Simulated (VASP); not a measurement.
# Al16N16F (a cell with a defect) in VASP: settings compared, part 2 of 2

VASP 6.6.1.

## Step 3: Single point, LDA

INCAR

```
PREC = Accurate
ENCUT = 520
EDIFF = 1E-6
ISMEAR = -1
SIGMA = 0.01
LREAL = Auto
LASPH = True
NELM = 120
ALGO = Normal
ISIF = 2
LWAVE = False
LCHARG = False
GGA = CA
NELECT = 136.0
NBANDS = 90
GGA_COMPAT = False
```

KPOINTS

```
Automatic mesh
0
Gamma
  1 1 1
  0.25 0.25 0.25
```

POSCAR

```
Al16N16F
1.0
    6.2604124000      0.0000000600      0.0000000000
   -3.1302062500      5.4216761500      0.0000000000
    0.0000000000      0.0000000000     10.0361163400
Al N F
16 16 1
Direct
    0.3328989500      0.1674296700      0.2525156200
    0.1675993900      0.3347638900      0.5028515500
    0.3385871400      0.1690273100      0.7496988600
    0.1646395400      0.3269625000      1.0035520500
    0.3342421800      0.6680688800      0.2604241600
    0.1674870400      0.8346856200      0.5028680700
    0.3350051800      0.6674155000      0.7549208500
    0.1638151200      0.8384385800      1.0029635500
    0.8348869800      0.1674893600      0.2528337700
    0.6675864300      0.3347909900      0.4995588600
    0.8335531900      0.1689548100      0.7499721100
    0.6680005900      0.3343005000      0.9979783500
    0.8348311400      0.6693468200      0.2524763800
    0.6676083000      0.8348491500      0.5028266700
    0.8332816700      0.6638357900      0.7496820000
    0.6753923200      0.8376650600      1.0035766500
    0.3326239300      0.1688432100      0.4427240600
    0.1753995300      0.3465260500      0.2013723600
    0.3487078900      0.1768254900      0.9333930900
    0.1696045500      0.3330106200      0.6912568600
    0.3330746500      0.6692424700      0.4488129400
    0.1744566900      0.8279421200      0.2000838300
    0.3333070400      0.6691694000      0.9439580800
    0.1694529600      0.8326636800      0.6909359600
    0.8333056300      0.1692015400      0.4430248100
    0.6688040300      0.3333737300      0.1919300500
    0.8270466000      0.1750769400      0.9344111700
    0.6696003300      0.3327553600      0.6851629200
    0.8332443700      0.6696620000      0.4426676400
    0.6557651600      0.8267750100      0.2013156100
    0.8257399300      0.6536502300      0.9333886500
    0.6693192800      0.8328833500      0.6912141100
    0.0013642700      0.0010537000      0.0672924900
```

Potentials or basis: VASP PAW LDA potentials, release 64 (Al, N, F).

On the command line:

```bash
> cat potpaw_LDA.64/Al/POTCAR potpaw_LDA.64/N/POTCAR potpaw_LDA.64/F/POTCAR > POTCAR
> mpirun -np 1 vasp_std > vasp.out
```

OUTCAR:

```text
PREC = Accurate
   ENCUT = 520
   EDIFF = 1E-6
   ISMEAR = -1
   LREAL = Auto
   LASPH = True
   NELM = 120
   ISIF = 2
   GGA = CA
   NELECT = 136.0

 ion  position               nearest neighbor table
   1  0.333  0.167  0.253-  18 1.90  17 1.91  22 1.92  26 1.92  33 2.59   4 3.07  10 3.07   8 3.07
                             2 3.09   6 3.09   9 3.12  13 3.12   5 3.13   5 3.13  12 3.13  13 3.14
   2  0.168  0.335  0.503-  20 1.89  21 1.89  17 1.89  25 1.91   5 3.03  11 3.07   3 3.08   9 3.09
                             1 3.09   7 3.11  14 3.13   6 3.13  10 3.13   6 3.13  14 3.13  10 3.13
   3  0.339  0.169  0.750-  19 1.84  20 1.90  28 1.91  24 1.92  12 3.07   6 3.07   2 3.08  10 3.08
                            15 3.10  11 3.10   8 3.11   4 3.12   7 3.13   7 3.13  11 3.16  15 3.16
   4  0.165  0.327  0.004-  33 1.88  19 1.95  23 1.95  27 1.96  18 1.99   8 3.06  16 3.06   1 3.07
                             9 3.08   7 3.10  11 3.11   3 3.12  12 3.13  12 3.13   5 3.17  16 3.20
   5  0.334  0.668  0.260-  22 1.84  18 1.84  30 1.84  21 1.89  14 3.03   2 3.03   6 3.03  13 3.13
                             9 3.13   1 3.13   9 3.13   1 3.13  13 3.13  16 3.17   4 3.17   8 3.18
   6  0.167  0.835  0.503-  21 1.87  24 1.89  17 1.91  29 1.91   5 3.03  15 3.07   3 3.07   1 3.09
                            13 3.09   7 3.11  10 3.13  14 3.13   2 3.13   2 3.13  14 3.13  10 3.13
   7  0.335  0.667  0.755-  23 1.90  24 1.90  32 1.92  20 1.92  16 3.10   4 3.10   8 3.10   2 3.11
                            14 3.11   6 3.11   3 3.13  15 3.13  11 3.13  11 3.13  15 3.13   3 3.13
   8  0.164  0.838  0.003-  33 1.88  23 1.93  31 1.96  19 1.97  22 1.98  16 3.06   4 3.06  13 3.07
                             1 3.07   7 3.10  15 3.11   3 3.11  12 3.13  12 3.13   5 3.18   4 3.20
   9  0.835  0.167  0.253-  26 1.90  25 1.91  18 1.92  30 1.92  33 2.59  10 3.07   4 3.08  16 3.08
[... 16 lines left out ...]
  18  0.175  0.347  0.201-   5 1.84   1 1.90   9 1.92   4 1.99
  19  0.349  0.177  0.933-   3 1.84  12 1.85   4 1.95   8 1.97
  20  0.170  0.333  0.691-   2 1.89   3 1.90  11 1.92   7 1.92
  21  0.333  0.669  0.449-   6 1.87   5 1.89   2 1.89  14 1.89
  22  0.174  0.828  0.200-   5 1.84   1 1.92  13 1.92   8 1.98
[... 8 lines left out ...]
  31  0.826  0.654  0.933-  15 1.84  12 1.85  16 1.95   8 1.96
  32  0.669  0.833  0.691-  14 1.89  15 1.90  11 1.92   7 1.92
  33  0.001  0.001  0.067-   8 1.88   4 1.88  16 1.88   1 2.59  13 2.59   9 2.59

  LATTYP: Found a hexagonal cell.
 ALAT       =     6.2604124000
 C/A-ratio  =     1.6031078624

  Lattice vectors:

 A1 = (   6.2604124000,   0.0000000600,   0.0000000000)
 A2 = (  -3.1302062500,   5.4216761500,   0.0000000000)
 A3 = (   0.0000000000,   0.0000000000,  10.0361163400)

Analysis of symmetry for initial positions (statically):
=====================================================================
 Subroutine PRICEL returns:
 Original cell was already a primitive cell.

 Routine SETGRP: Setting up the symmetry group for a
 hexagonal supercell.

 Subroutine GETGRP returns: Found  1 space group operations
 (whereof  1 operations were pure point group operations)
 out of a pool of 24 trial point group operations.

The static configuration has the point symmetry C_1 .

Analysis of symmetry for dynamics (positions and initial velocities):
=====================================================================
 Subroutine PRICEL returns:
 Original cell was already a primitive cell.

 Routine SETGRP: Setting up the symmetry group for a
 hexagonal supercell.

 Subroutine GETGRP returns: Found  1 space group operations
 (whereof  1 operations were pure point group operations)
 out of a pool of 24 trial point group operations.

[... 127 lines left out ...]
   total plane-waves  NPLWV = 184320
   dimension x,y,z NGX =    48 NGY =   48 NGZ =   80
   dimension x,y,z NGXF=    96 NGYF=   96 NGZF=  160
   ions per type =              16  16   1
   NGX,Y,Z   is equivalent  to a cutoff of  12.75, 12.75, 13.25 a.u.
   NGXF,Y,Z  is equivalent  to a cutoff of  25.49, 25.49, 26.50 a.u.
 SYSTEM =  unknown system
   PREC   = accura    normal or accurate (medium, high low for compatibility)
   ISTART =      0    job   : 0-new  1-cont  2-samecut
   ICHARG =      2    charge: 1-file 2-atom 10-const
   ISPIN  =      1    spin polarized calculation?
   LNONCOLLINEAR =      F non collinear calculations
   LSORBIT =      F    spin-orbit coupling
   LASPH  =      T    aspherical Exc in radial PAW
   ENCUT  =  520.0 eV  38.22 Ry    6.18 a.u.  11.64 11.64 18.66*2*pi/ulx,y,z
   NELM   =    120;   NELMIN=  2; NELMDL= -5     # of ELM steps
   EDIFF  = 0.1E-05   stopping-criterion for ELM
   LREAL  =      T    real-space projection
   EDIFFG = 0.1E-04   stopping-criterion for IOM
   NSW    =      0    number of steps for IOM
   IBRION =     -1    ionic relax: 0-MD 1-quasi-New 2-CG
   NFREE  =      0    steps in history (QN), initial steepest desc. (CG)
   ISIF   =      2    stress and relaxation
   ISYM   =      2    0-nonsym 1-usesym 2-fastsym
   POTIM  = 0.5000    time-step for ionic-motion
   TEBEG  =    0.0;   TEEND  =   0.0 temperature during run
   PSTRESS=    0.0 pullay stress
   NELECT =     136.0000    total number of electrons
   NUPDOWN=      -1.0000    fix difference up-down
   EMIN   =  10.00;   EMAX   =-10.00  energy-range for DOS
   EFERMI =   0.00;   METHOD = LEGACY
   ISMEAR =    -1;   SIGMA  =   0.01  broadening in eV -4-tet -1-fermi 0-gaus
   EFERMI_NEDOS =   21; number of points for ismear=-14 and -15
   IALGO  =     38    algorithm
   IMIX   =      4    mixing-type and parameters
     AMIX     =   0.40;   BMIX     =  1.00
     AMIX_MAG =   1.60;   BMIX_MAG =  1.00
  volume/ion in A,a.u.               =      10.32        69.66
  Fermi-wavevector in a.u.,A,eV,Ry     =   1.205463  2.277994 19.771170  1.453140
  Thomas-Fermi vector in A             =   2.341158
   LORBIT       =      0    0 simple, 1 ext, 2 COOP (PROOUT), +10 PAW based schemes
   GGA     = CA    functional components
   LHFCALC =     F    Hartree Fock is set to
   AEXX    =    0.0000 exact exchange contribution
   IVDW    =     0    specifies the selected vdW correction
   LEPSILON=     F    determine dielectric tensor
   LRPA    =     F    only Hartree local field effects (RPA)
 non-spin polarized calculation
  energy-cutoff  :      520.00
  volume of cell :      340.65
 maximum number of plane-waves:      9150
 NGX is ok and might be reduce to    48

 number of electron     135.9999994 magnetization

 Free energy of the ion-electron system (eV)
  ---------------------------------------------------
  ext. energy  EPLUGINS =         0.00000000
  ---------------------------------------------------
  free energy    TOTEN  =      -260.97615656 eV

  energy without entropy =     -260.97615656  energy(sigma->0) =     -260.97615656

 E-fermi :   6.0871     XC(G=0): -11.3298

 val. band max:        5.7687236446   @ k =  -0.2500  -0.2500   0.2500
 cond. band min:      11.1327085150   @ k =   0.5000   0.2500   0.2500
 fundamental gap:      5.3639848704
 Fermi energy:         6.0871344587

 k-point     1 :       0.2500    0.2500    0.2500
  band No.  band energies     occupation
      1     -17.8048      2.00000
      2      -8.5551      2.00000
      3      -8.0249      2.00000
      4      -7.9390      2.00000
      5      -7.8692      2.00000
      6      -7.4960      2.00000
[... 487 lines left out ...]
     79      12.7513      0.00000
     80      13.0368      0.00000
 [bands above 80 left out]

------------------------ aborting loop because EDIFF is reached ----------------------------------------

  FORCE on cell =-STRESS in cart. coord.  units (eV):
  Direction    XX          YY          ZZ          XY          YZ          ZX
  --------------------------------------------------------------------------------------
  -------------------------------------------------------------------------------------
  Total       -0.2929431     -2.0666837     12.1899246     -1.5131975     -0.0592876      0.0834625
  in kB       -1.3778172     -9.7203609     57.3336246     -7.1171152     -0.2788511      0.3925542
  external PRESSURE =      15.4118155 kB  Pullay stress =       0.0000000 kB

 VOLUME and BASIS-vectors are now :
 -----------------------------------------------------------------------------
  energy-cutoff  :      520.00
  volume of cell :      340.65
      direct lattice vectors                 reciprocal lattice vectors
     6.260412400  0.000000060  0.000000000     0.159733885  0.092222403  0.000000000
    -3.130206250  5.421676150  0.000000000    -0.000000002  0.184444804  0.000000000
     0.000000000  0.000000000 10.036116340     0.000000000  0.000000000  0.099640136

 POSITION                                       TOTAL-FORCE (eV/Angst)
 -----------------------------------------------------------------------------------
      1.56000      0.90775      2.53428         0.118281     -0.075349      0.010102
      0.00136      1.81498      5.04668        -0.101439      0.072310      0.029369
      1.59060      0.91641      7.52406         0.103816     -0.047184     -0.004160
      0.00725      1.77268      0.03565        -0.094212     -0.092939      0.050050
      0.00130      3.62205      2.61365         0.070261     -0.039430     -0.008021
     -1.56420      4.52540      5.04684        -0.112609      0.064921      0.006687
[... 25 lines left out ...]
      1.58312      4.51562      6.93711        -0.164611      0.096315     -0.043981
      0.00524      0.00571      0.67536        -0.018642      0.003178     -0.102699
 -----------------------------------------------------------------------------------
    total drift:                               -0.005324      0.004005      0.011999

  FREE ENERGIE OF THE ION-ELECTRON SYSTEM (eV)
  ---------------------------------------------------
  free  energy   TOTEN  =      -260.9761565611 eV

  energy  without entropy=     -260.9761565611  energy(sigma->0) =     -260.97615656
```

Wall time 13 min (1 thread of Intel Xeon 8481C, shared host); peak memory 0.4 GiB.

Results:

| Item | Value |
| --- | --- |
| Free energy | -260.9762 eV |
| Largest force | 0.238 eV/Å |

Forces on the atoms (eV/Å):
```
Al   0.118 -0.075  0.010
Al  -0.101  0.072  0.029
Al   0.104 -0.047 -0.004
Al  -0.094 -0.093  0.050
Al   0.070 -0.039 -0.008
Al  -0.113  0.065  0.007
Al   0.108 -0.064  0.019
Al  -0.194  0.123  0.060
Al   0.137 -0.087 -0.012
Al  -0.122  0.067  0.025
Al   0.096 -0.060  0.072
Al  -0.074  0.044 -0.022
Al   0.129 -0.064  0.010
Al  -0.120  0.053  0.029
Al   0.090 -0.072 -0.002
Al   0.035  0.125  0.045
N    0.179 -0.089  0.004
N   -0.172 -0.028 -0.091
N    0.059 -0.123  0.093
N   -0.174  0.100 -0.049
N    0.175 -0.099 -0.040
N   -0.146  0.076  0.060
N    0.167 -0.104 -0.040
N   -0.171  0.111  0.027
N    0.182 -0.112 -0.052
N   -0.171  0.104  0.001
N    0.111 -0.054 -0.091
N   -0.164  0.097 -0.003
N    0.183 -0.109  0.008
N   -0.066  0.176 -0.083
N    0.120  0.007  0.095
N   -0.165  0.096 -0.044
F   -0.019  0.003 -0.103
```

Levels at points of the mesh, in eV from the Fermi level:
```csv
k point,band 65,band 66,band 67,band 68,band 69,band 70,band 71,band 72
"(0.25, 0.25, 0.25)",-0.73,-0.61,-0.52,-0.32,5.09,5.65,5.78,5.84
```

Caveat: the k points lie up to 0.58 Å⁻¹ apart; the cell carries a net charge on a neutralising background, which shifts energy and pressure; the cell is charged against a uniform background, so pressure and absolute levels hang on convention.
